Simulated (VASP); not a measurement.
Here is a VASP 6.6.1 calculation.

POSCAR

```
Pt
1.0
    0.0146842500      1.9579000000      1.9579000000
    1.9579000000      0.0146842500      1.9579000000
    1.9725842500      1.9725842500      0.0000000000
Pt
1
Direct
    0.0000000000      0.0000000000      0.0000000000
```

File INCAR.step1:

```
SYSTEM = Pt
PREC = Accurate
ENCUT = 520
ISMEAR = 0
SIGMA = 0.15
LREAL = .FALSE.
LASPH = .TRUE.
NELM = 100
NBANDS = 11
GGA = PE
ALGO = Normal
EDIFF = 1E-4
LWAVE = .TRUE.
LCHARG = .FALSE.
```

File INCAR.step2:

```
SYSTEM = Pt
PREC = Accurate
ENCUT = 520
EDIFF = 1E-6
ISMEAR = 0
SIGMA = 0.15
LREAL = .FALSE.
LASPH = .TRUE.
NELM = 100
ALGO = Normal
ISIF = 2
LWAVE = .FALSE.
LCHARG = .TRUE.
METAGGA = R2SCAN
LMIXTAU = .TRUE.
LELF = .TRUE.
LVHAR = .TRUE.
NBANDS = 11
ISTART = 1
```

File KPOINTS:

```
Automatic mesh
0
G
  20 20 20
  0 0 0
```

Potentials or basis: VASP PAW PBE potentials, release 64 (Pt).

Run with:

```console
$ cat potpaw_PBE.64/Pt/POTCAR > POTCAR
$ cp INCAR.step1 INCAR
$ mpirun -np 1 vasp_std > vasp.out
$ cp INCAR.step2 INCAR
$ mpirun -np 1 vasp_std > vasp.out
```

Task: Predict the pressure.

Result: 6.3 GPa.

Task: What does it give for the band gap on the k mesh?

Result: Zero (bands 5 and 6 overlap by 2.44 eV).

Stress tensor (GPa, compression positive):
```
 6.34 -1.15  0.00
-1.15  6.34  0.00
 0.00  0.00  6.11
```

Caveat: the cell differs from its parent crystal (strain +0.0150 x Voigt [0, 0, 0, 0, 0, 1]); the cell stands under pressure; the PAW data sets were made with another functional, which shifts forces and pressure a little; spin-orbit coupling is left out, which moves the levels of the heavy elements.

The r2SCAN single point behind this needed 4 min of wall time on one MPI rank of Intel Xeon 6975P-C (Granite Rapids). The host was shared with other jobs.
